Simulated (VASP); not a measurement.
Cu: single point with LDA

Cu, a slab with vacuum:

```
CELL_PARAMETERS angstrom
7.46705 0.00000 0.00000
0.00000 7.46705 0.00000
0.00000 0.00000 15.52000
ATOMIC_POSITIONS crystal
Cu 0.00000 0.00000 0.38660
Cu 0.33333 0.00000 0.38660
Cu 0.66667 0.00000 0.38660
Cu 0.00000 0.33333 0.38660
Cu 0.33333 0.33333 0.38660
Cu 0.66667 0.33333 0.38660
Cu 0.00000 0.66667 0.38660
Cu 0.33333 0.66667 0.38660
Cu 0.66667 0.66667 0.38660
Cu 0.16711 0.16711 0.49636
Cu 0.50000 0.16754 0.49648
Cu 0.83288 0.16713 0.49637
Cu 0.16753 0.50000 0.49648
Cu 0.49998 0.49999 0.49671
Cu 0.83241 0.50000 0.49649
Cu 0.16712 0.83289 0.49636
Cu 0.50000 0.83243 0.49649
Cu 0.83287 0.83287 0.49638
Cu 0.99998 0.99999 0.60534
Cu 0.33403 0.99999 0.60661
Cu 0.66592 0.00000 0.60660
Cu 0.99998 0.33404 0.60660
Cu 0.49988 0.49994 0.70477
Cu 0.67014 0.32985 0.60859
Cu 0.99999 0.66593 0.60660
Cu 0.32983 0.67016 0.60857
Cu 0.67013 0.67013 0.60860
Cu 0.32980 0.32981 0.60856
```

```json
{
  "Program": "VASP 6.6.1",
  "Task": "single point",
  "Functional": "LDA",
  "Potentials or basis": "VASP PAW LDA potentials, release 64 (Cu)",
  "Cutoff": "520 eV",
  "k mesh": "3 × 3 × 1",
  "Occupations": "gaussian, width 0.1 eV",
  "Spin": "no spin polarisation",
  "Dipole correction": "no",
  "Further INCAR settings": "ALGO = Normal; EDIFF = 1e-06; NBANDS = 174; NELMDL = -8"
}
```

The largest force is 0.058 eV/Å and the band gap on the k mesh is zero (bands 154 and 155 overlap by 1.08 eV).

Forces in eV/Å, atoms in the order of the input:
```
Cu  -0.001  0.000 -0.038
Cu  -0.005  0.000 -0.057
Cu   0.006  0.000 -0.056
Cu  -0.001 -0.006 -0.056
Cu  -0.016 -0.016  0.009
Cu   0.016 -0.016  0.009
Cu  -0.001  0.006 -0.056
Cu  -0.017  0.016  0.009
Cu   0.016  0.016  0.010
Cu   0.002  0.002 -0.005
Cu   0.000  0.006 -0.010
Cu  -0.003  0.001 -0.006
Cu   0.006  0.000 -0.010
Cu   0.001  0.000  0.015
Cu  -0.005  0.000 -0.011
Cu   0.001 -0.003 -0.005
Cu   0.000 -0.006 -0.011
Cu  -0.002 -0.001 -0.006
Cu   0.000  0.000  0.029
Cu  -0.003  0.000  0.027
Cu   0.004  0.000  0.027
Cu   0.000 -0.003  0.027
Cu   0.001  0.001  0.058
Cu   0.014 -0.015  0.019
Cu   0.000  0.003  0.027
Cu  -0.015  0.014  0.019
Cu   0.015  0.015  0.019
Cu  -0.014 -0.014  0.020
```

Levels at points of the mesh, in eV from the Fermi level:
```csv
k point,band 152,band 153,band 154,band 155,band 156,band 157,band 158,band 159
"(0.00, 0.00, 0.00)",-0.99,-0.97,-0.92,-0.92,0.43,1.07,1.07,1.22
```

It took 79 min on 1 thread of Oxide Virtual Turin-like Processor, on a shared host, peak memory 0.77 GiB.

Caveat: there is no dipole correction, which matters where the two faces differ.
